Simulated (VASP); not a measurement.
# Ta2Co7Ni7 in VASP: a series of runs

The runs below take Ta2Co7Ni7 through single point, with PBE.

All numbers are computed with VASP 6.6.1; they aren't measurements. Logs are shortened: lines on timing, memory, paths and dates and some standing lists are left out, and cuts for length are marked.

### Step 1. The cell of the first run

The cell holds a disordered packing, 16 atoms: a = 5.636 Å, b = 5.765 Å, c = 5.973 Å, α = 92.28°, β = 87.51°, γ = 85.05°.

### Step 2. Single point, PBE

Contents of INCAR:

```
PREC = Accurate
ENCUT = 400
EDIFF = 1E-6
ISMEAR = -1
SIGMA = 0.2421
LREAL = Auto
LASPH = T
NELM = 120
ALGO = Normal
ISIF = 2
LWAVE = F
LCHARG = F
GGA = PE
ISYM = -1
NBANDS = 92
GGA_COMPAT = F
```

Contents of KPOINTS:

```
explicit points
1
Reciprocal
  0.25000000   0.25000000   0.25000000 1
```

Contents of POSCAR:

```
Ta2Co7Ni7
1.0
    5.6289370000      0.2476520000      0.1288210000
    0.2476520000      5.7582790000     -0.1194910000
    0.1288210000     -0.1194910000      5.9706240000
Co Ni Ta
7 7 2
Direct
    0.6232182029      0.2881294276      0.5759167352
    0.4853699856      0.4029573959      0.9694283102
    0.1535847205      0.7093917890      0.1123884199
    0.5633320207      0.6630664037      0.6151312616
    0.8758898196      1.0450676528      0.8871712867
    0.1311340463      0.7081313351      0.7230620288
    0.3195779895      0.5051406275      0.3673899751
    0.4927746406      0.9123081858      0.8730924767
    0.6211008464      0.7830465533      0.2451263358
    0.2835850150      0.9476714065      0.4295114713
    0.8606976887      0.4776039084     -0.0316922600
    0.8616987512      0.4794814363      0.4068783801
    0.6922128847      0.1781822708      0.1663400043
    0.8798367426      0.9569746373      0.4821474954
    0.1141635199      0.2766727803      0.6808452933
    1.1564979339      0.2194862924      0.1636050798
```

Potentials or basis: VASP PAW PBE potentials, release 64 (Co, Ni, Ta_pv).

Run with:

```
> cat potpaw_PBE.64/Co/POTCAR potpaw_PBE.64/Ni/POTCAR potpaw_PBE.64/Ta_pv/POTCAR > POTCAR
> mpirun -np 1 vasp_std > vasp.out
```

OUTCAR:

```text
PREC = Accurate
   ENCUT = 400
   EDIFF = 1E-6
   ISMEAR = -1
   LREAL = Auto
   LASPH = T
   NELM = 120
   ISIF = 2
   GGA = PE
   ISYM = -1

 ion  position               nearest neighbor table
   1  0.623  0.288  0.576-  12 2.07   4 2.16  14 2.33   7 2.45   2 2.49  13 2.51   5 2.75  15 2.86
                            15 2.92  11 2.97   8 2.98  10 2.99
   2  0.485  0.403  0.969-  13 2.10  11 2.19  16 2.48   1 2.49   7 2.54   3 2.55   4 2.68   8 2.86
                             9 2.87  15 2.89   5 2.90   6 3.02   8 3.02
   3  0.154  0.709  0.112-   7 2.16   6 2.33  11 2.38  10 2.47   2 2.55   8 2.71  12 2.80   5 2.81
                             9 2.85  16 2.85  14 2.89  16 2.95   9 3.06
   4  0.563  0.663  0.615-   8 2.07   1 2.16  12 2.21   7 2.28   9 2.36   6 2.48  10 2.50  14 2.68
                             2 2.68  11 2.93
   5  0.876  0.045  0.887-  13 2.01  15 2.32   8 2.36  14 2.45   6 2.46  11 2.51  16 2.57   1 2.75
                             3 2.81   2 2.90   9 3.05
   6  0.131  0.708  0.723-   3 2.33  10 2.45   5 2.46  14 2.47   4 2.48  15 2.50   7 2.53  11 2.56
                             8 2.61  12 2.83   2 3.02  15 3.29
   7  0.320  0.505  0.367-   3 2.16   4 2.28  16 2.29   1 2.45   6 2.53   9 2.54   2 2.54  10 2.55
                            12 2.60  15 2.62  13 2.88  12 3.07
   8  0.493  0.912  0.873-   4 2.07   5 2.36   9 2.49   6 2.61  13 2.63   3 2.71   2 2.86  16 2.94
                            10 2.95   1 2.98   2 3.02  15 3.15
   9  0.621  0.783  0.245-  10 2.27  14 2.34   4 2.36  12 2.38  13 2.41   8 2.49   7 2.54  11 2.61
                             3 2.85   2 2.87   5 3.05   3 3.06
  10  0.284  0.948  0.430-   9 2.27  14 2.28  16 2.37   6 2.45  15 2.47   3 2.47   4 2.50   7 2.55
                             8 2.95   1 2.99
  11  0.861  0.478  0.968-   2 2.19  13 2.37   3 2.38  15 2.38  16 2.50   5 2.51   6 2.56   9 2.61
                            12 2.62   4 2.93   1 2.97
  12  0.862  0.479  0.407-   1 2.07   4 2.21   9 2.38  15 2.48  13 2.49  16 2.51   7 2.60  11 2.62
                            14 2.78   3 2.80   6 2.83  14 3.06   7 3.07
  13  0.692  0.178  0.166-   5 2.01   2 2.10  11 2.37   9 2.41  12 2.49   1 2.51  14 2.54   8 2.63
                            16 2.65   7 2.88  16 3.01
  14  0.880  0.957  0.482-  10 2.28   1 2.33   9 2.34   5 2.45   6 2.47  13 2.54  15 2.63   4 2.68
                            12 2.78   3 2.89  16 2.95  12 3.06
  15  0.114  0.277  0.681-   5 2.32  11 2.38  10 2.47  12 2.48   6 2.50   7 2.62  14 2.63   1 2.86
                             2 2.89   1 2.92  16 2.93  16 3.09   8 3.15   6 3.29
  16  0.156  0.219  0.164-   7 2.29  10 2.37   2 2.48  11 2.50  12 2.51   5 2.57  13 2.65   3 2.85
                            15 2.93   8 2.94   3 2.95  14 2.95  13 3.01  15 3.09

IMPORTANT INFORMATION: All symmetrisations will be switched off!
NOSYMM: (Re-)initialisation of all symmetry stuff for point group C_1.

----------------------------------------------------------------------------------------

                                     Primitive cell

  volume of cell :     192.9760

  direct lattice vectors                    reciprocal lattice vectors
     5.628937000  0.247652000  0.128821000     0.178085537 -0.007742049 -0.003997281
     0.247652000  5.758279000 -0.119491000    -0.007742049  0.174071727  0.003650765
     0.128821000 -0.119491000  5.970624000    -0.003997281  0.003650765  0.167645989

  length of vectors
     5.635854692  5.764840558  5.973208844     0.178298559  0.174282051  0.167733372

  position of ions in fractional coordinates (direct lattice)
     0.623218203  0.288129428  0.575916735
     0.485369986  0.402957396  0.969428310
     0.153584720  0.709391789  0.112388420
     0.563332021  0.663066404  0.615131262
     0.875889820  0.045067653  0.887171287
     0.131134046  0.708131335  0.723062029
[... 8 lines left out ...]
     0.114163520  0.276672780  0.680845293
     0.156497934  0.219486292  0.163605080

  ion indices of the primitive-cell ions
   primitive index   ion index
                 1           1
                 2           2
                 3           3
                 4           4
                 5           5
                 6           6
[... 8 lines left out ...]
                15          15
                16          16

----------------------------------------------------------------------------------------

 KPOINTS: explicit points

Read explicit list of k-points.

 Found      1 k-points:

 Following reciprocal coordinates:
            Coordinates               Weight
  0.250000  0.250000  0.250000      1.000000
   k-points           NKPTS =      1   k-points in BZ     NKDIM =      1   number of bands    NBANDS=     92
   number of dos      NEDOS =    301   number of ions     NIONS =     16
   total plane-waves  NPLWV =  64000
   dimension x,y,z NGX =    40 NGY =   40 NGZ =   40
   dimension x,y,z NGXF=    80 NGYF=   80 NGZF=   80
   ions per type =               7   7   2
   NGX,Y,Z   is equivalent  to a cutoff of  11.80, 11.54, 11.13 a.u.
   NGXF,Y,Z  is equivalent  to a cutoff of  23.60, 23.07, 22.27 a.u.
 SYSTEM =  unknown system
   PREC   = accura    normal or accurate (medium, high low for compatibility)
   ISTART =      0    job   : 0-new  1-cont  2-samecut
   ICHARG =      2    charge: 1-file 2-atom 10-const
   ISPIN  =      1    spin polarized calculation?
   LNONCOLLINEAR =      F non collinear calculations
   LSORBIT =      F    spin-orbit coupling
   LASPH  =      T    aspherical Exc in radial PAW
   ENCUT  =  400.0 eV  29.40 Ry    5.42 a.u.   9.19  9.40  9.74*2*pi/ulx,y,z
   NELM   =    120;   NELMIN=  2; NELMDL= -5     # of ELM steps
   EDIFF  = 0.1E-05   stopping-criterion for ELM
   LREAL  =      T    real-space projection
   EDIFFG = 0.1E-04   stopping-criterion for IOM
   NSW    =      0    number of steps for IOM
   IBRION =     -1    ionic relax: 0-MD 1-quasi-New 2-CG
   NFREE  =      0    steps in history (QN), initial steepest desc. (CG)
   ISIF   =      2    stress and relaxation
   ISYM   =     -1    0-nonsym 1-usesym 2-fastsym
   POTIM  = 0.5000    time-step for ionic-motion
   TEBEG  =    0.0;   TEEND  =   0.0 temperature during run
   PSTRESS=    0.0 pullay stress
   NELECT =     155.0000    total number of electrons
   NUPDOWN=      -1.0000    fix difference up-down
   EMIN   =  10.00;   EMAX   =-10.00  energy-range for DOS
   EFERMI =   0.00;   METHOD = LEGACY
   ISMEAR =    -1;   SIGMA  =   0.24  broadening in eV -4-tet -1-fermi 0-gaus
   EFERMI_NEDOS =   21; number of points for ismear=-14 and -15
   IALGO  =     38    algorithm
   IMIX   =      4    mixing-type and parameters
     AMIX     =   0.40;   BMIX     =  1.00
     AMIX_MAG =   1.60;   BMIX_MAG =  1.00
  volume/ion in A,a.u.               =      12.06        81.39
  Fermi-wavevector in a.u.,A,eV,Ry     =   1.521777  2.875741 31.508432  2.315804
  Thomas-Fermi vector in A             =   2.630446
   LORBIT       =      0    0 simple, 1 ext, 2 COOP (PROOUT), +10 PAW based schemes
   GGA     = PE    functional components
   LHFCALC =     F    Hartree Fock is set to
   AEXX    =    0.0000 exact exchange contribution
   IVDW    =     0    specifies the selected vdW correction
   LEPSILON=     F    determine dielectric tensor
   LRPA    =     F    only Hartree local field effects (RPA)
 non-spin polarized calculation
  energy-cutoff  :      400.00
  volume of cell :      192.98
 maximum number of plane-waves:      3504
 NGX is ok and might be reduce to    36
   NGX = 19   NGY = 19   NGZ = 19

 number of electron     154.9999976 magnetization

 Free energy of the ion-electron system (eV)
  ---------------------------------------------------
  ext. energy  EPLUGINS =         0.00000000
  ---------------------------------------------------
  free energy    TOTEN  =      -107.16808739 eV

  energy without entropy =     -102.23297788  energy(sigma->0) =     -104.70053264

 E-fermi :   8.7803     XC(G=0): -12.9660

 val. band max:        8.7032075945   @ k =   0.2500   0.2500   0.2500
 cond. band min:       8.8059489038   @ k =   0.2500   0.2500   0.2500
 fundamental gap:      0.1027413093
 Fermi energy:         8.7802750672

 k-point     1 :       0.2500    0.2500    0.2500
  band No.  band energies     occupation
      1     -25.9180      2.00000
      2     -25.8116      2.00000
      3     -25.7668      2.00000
      4     -25.7198      2.00000
      5     -25.6745      2.00000
      6     -25.5348      2.00000
[... 81 lines left out ...]
     88      10.1569      0.00676
     89      10.3064      0.00365
 [bands above 89 left out]

------------------------ aborting loop because EDIFF is reached ----------------------------------------

  FORCE on cell =-STRESS in cart. coord.  units (eV):
  Direction    XX          YY          ZZ          XY          YZ          ZX
  --------------------------------------------------------------------------------------
  -------------------------------------------------------------------------------------
  Total       12.5364414     10.0806481     18.3084726     -3.0970371      2.4899124     -5.0373637
  in kB      104.0834025     83.6942572    152.0055058    -25.7130510     20.6724177    -41.8225504
  external PRESSURE =     113.2610552 kB  Pullay stress =       0.0000000 kB

 VOLUME and BASIS-vectors are now :
 -----------------------------------------------------------------------------
  energy-cutoff  :      400.00
  volume of cell :      192.98
      direct lattice vectors                 reciprocal lattice vectors
     5.628937000  0.247652000  0.128821000     0.178085537 -0.007742049 -0.003997281
     0.247652000  5.758279000 -0.119491000    -0.007742049  0.174071727  0.003650765
     0.128821000 -0.119491000  5.970624000    -0.003997281  0.003650765  0.167645989

 POSITION                                       TOTAL-FORCE (eV/Angst)
 -----------------------------------------------------------------------------------
      3.65360      1.74465      3.48444        -2.331726     -3.309384      2.543264
      2.95679      2.32471      5.80247        -3.274305      1.582170     -2.184146
      1.05468      4.10948      0.60605        -0.698435      1.206611     -0.758321
      3.41441      3.88413      3.66606        -0.062566      0.371261      0.274958
      5.05578      0.37042      5.40441         1.523189     -2.577388     -2.489205
      1.00666      4.02369      4.24941         0.020158      0.287019     -0.243676
[... 8 lines left out ...]
      0.79885      1.54008      4.04672         2.550757      0.340362     -0.509472
      0.95635      1.28307      0.97076         0.140740     -2.188560     -0.819426
 -----------------------------------------------------------------------------------
    total drift:                                0.003102      0.003659     -0.004721

  FREE ENERGIE OF THE ION-ELECTRON SYSTEM (eV)
  ---------------------------------------------------
  free  energy   TOTEN  =      -107.1680873887 eV

  energy  without entropy=     -102.2329778820  energy(sigma->0) =     -104.70053264
```

It took 1.8 min on 1 thread of Intel Xeon Platinum 8259CL at 2.50GHz (Skylake/Cascade Lake), shared host; peak memory 0.25 GiB.

Results:

```yaml
Free_energy: -107.1681 eV
Pressure: 11.3 GPa
Largest_force: 4.860 eV/Å
Band_gap_on_the_k_mesh: zero (an odd number of electrons rules out a gap without spin polarisation)
```

Forces on the atoms (eV/Å):
```
Co  -2.332 -3.309  2.543
Co  -3.274  1.582 -2.184
Co  -0.698  1.207 -0.758
Co  -0.063  0.371  0.275
Co   1.523 -2.577 -2.489
Co   0.020  0.287 -0.244
Co   0.790  0.526  1.301
Ni  -1.231  1.965  1.578
Ni  -0.010 -0.448 -1.723
Ni   1.595 -0.618  0.912
Ni   0.038  1.918 -0.195
Ni   2.870  2.157 -2.242
Ni  -1.458 -0.380  4.621
Ni  -0.462 -0.831 -0.067
Ta   2.551  0.340 -0.509
Ta   0.141 -2.189 -0.819
```

Stress tensor (GPa, compression positive):
```
10.41 -2.57 -4.18
-2.57  8.37  2.07
-4.18  2.07 15.20
```

Levels at points of the mesh, in eV from the Fermi level:
```
           k point  band 75  band 76  band 77  band 78  band 79  band 80  band 81  band 82
(0.25, 0.25, 0.25)    -0.27    -0.21    -0.15    -0.08     0.03     0.06     0.12     0.17
```

Caveat: the atoms stand as in a frame of molecular dynamics; spin-orbit coupling is left out, which moves the levels of the heavy elements; the run has no spin polarisation.

(Continued in part 2 of 2.)
